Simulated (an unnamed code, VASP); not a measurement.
Te in VASP and in the unnamed code

The input INCAR:

```
AGGAC = 1.0
AGGAX = 1.0
ALDAC = 0.0
ALDAX = 1.0
ALGO = Normal
EDIFF = 1E-6
EDIFFG = -0.01
ENCUT = 600
GGA = B5
IBRION = 2
ISIF = 3
ISMEAR = -1
LASPH = True
LCHARG = False
LREAL = False
LWAVE = False
NELM = 60
NSW = 80
PREC = Accurate
SIGMA = 0.05
```

Contents of KPOINTS:

```
k-points
0
Gamma
  5 5 3
```

POSCAR

```
Te
1.0
    4.4540012348      0.0000000000      0.0000000000
   -2.2270006174      3.8572782178      0.0000000000
    0.0000000000      0.0000000000      5.9240000000
Te
3
Direct
    0.2690000000      0.0000000000      0.3333333333
    0.0000000000      0.2690000000      0.6666666667
    0.7310000000      0.7310000000      0.0000000000
```

Input for the unnamed code:

```yaml
crystal:
  lattice:
    - [4.4540012348, 0.0, 0.0]
    - [-2.2270006174, 3.8572782178, 0.0]
    - [0.0, 0.0, 5.924]
  atoms:
    - { symbol: Te, position: [0.269, 0.0, 0.3333333333] }
    - { symbol: Te, position: [0.0, 0.269, 0.6666666667] }
    - { symbol: Te, position: [0.731, 0.731, 0.0] }
hamiltonian:
  xc: blyp
  pseudopotentials:
    kind: paw
    paw:
      Te: "pseudopotentials/Te.paw"
basis:
  ecutwfc: 420
  fft_grid_basis: typed
kpoints:
  mp_grid: { grid: [5, 5, 3], shift: [0, 0, 0] }
magnetization:
  spin_polarized: false
scf:
  occupations: { method: fermi_dirac, width: 0.05 }
relax:
  max_steps: 60
  f_tol: 0.01
  cell: {}
```

Alike in both runs: task relaxation of cell and atoms; functional BLYP; k mesh 5 × 5 × 3; occupations fermi-dirac, width 0.05 eV; no spin polarisation.

```csv
,VASP,unnamed code
version,VASP 6.6.1,unnamed code
potentials or method,"VASP PAW PBE potentials, release 64 (Te), cutoff 600 eV","plane waves (420 eV) with PAW, scalar-relativistic"
valence electrons in the cell,18,48
```

|  | VASP | unnamed code | unnamed code less VASP |
| --- | --- | --- | --- |
| relaxed volume (Å³/atom) | 47.37 | 48.09 | +0.729 |
| relaxed length of the cell vector where the two differ most in proportion (Å) | 5.268 | 5.312 | +0.0438 |

VASP's potentials were made for PBE, not for BLYP. VASP's potentials hold 18 valence electrons a cell and the unnamed code's 48, so a difference there can come from the potentials and not from the codes.

Spin-orbit coupling is off throughout. Noted on VASP's run: the volume moved by over 15 %.
